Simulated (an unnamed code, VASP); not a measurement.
Two plane-wave programs on Si4Se3

```xyz
7
Lattice="2.9937 1.7284 4.3334 -2.9937 1.7284 4.3334 0.0000 -3.4568 4.3334" Properties=species:S:1:pos:R:3 pbc="T T T"
Si    0.0000   -1.7284    2.1667
Si    1.4968    0.8642    2.1667
Si   -1.4968    0.8642    2.1667
Si    0.0000    0.0000    6.5002
Se    0.0000    0.0000    4.0652
Se    0.0000    0.0000    8.9351
Se    0.0000    0.0000    0.0000
```

Alike in both runs: functional PBE; k mesh 3 × 3 × 3; occupations gaussian, width 0.2 eV; no spin polarisation.

The unnamed code relaxed the structure, and its values are those at the end. VASP's run is a single point on that final structure, the one shown.

|  | VASP | unnamed code |
| --- | --- | --- |
| version | VASP 6.6.1 | unnamed code |
| potentials or method | VASP PAW PBE potentials, release 64 (Si, Se) | scalar-relativistic, plane waves, PAW |
| plane-wave cutoff (eV) | 500 | 420 |
| valence electrons in the cell | 34 | 64 |

|  | VASP | unnamed code | unnamed code less VASP |
| --- | --- | --- | --- |
| gap on the k mesh at the Fermi level (eV) | none | none | - |
| pressure (GPa) | -0.2 | -0.3 | -0.06 |

A gap of «none» marks a metal or a gap that the smearing closes. VASP's potentials hold 34 valence electrons a cell and the unnamed code's 64, so a difference there can come from the potentials and not from the codes.

The k mesh is coarse, so the values compare programs but aren't converged.

How long it took:

|  | unnamed code | VASP |
| --- | --- | --- |
| wall time | 48 s | not given |
| run on | 1 thread | 1 core |
| processor | Intel Xeon at 2.5 GHz (Skylake/Cascade Lake) | Intel Xeon 8259CL |
| launch command | `dft run input.yaml --threads 1 --pin off --max-ram 2560MiB --backend cpu --events-out ev --progress --plain --runs-dir out` | `mpirun -np 1 vasp_std > vasp.out` |

Each run was timed once on a shared host, so it is rough. The unnamed code's time covers its whole relaxation, of 7 steps. The unnamed code was a development build.
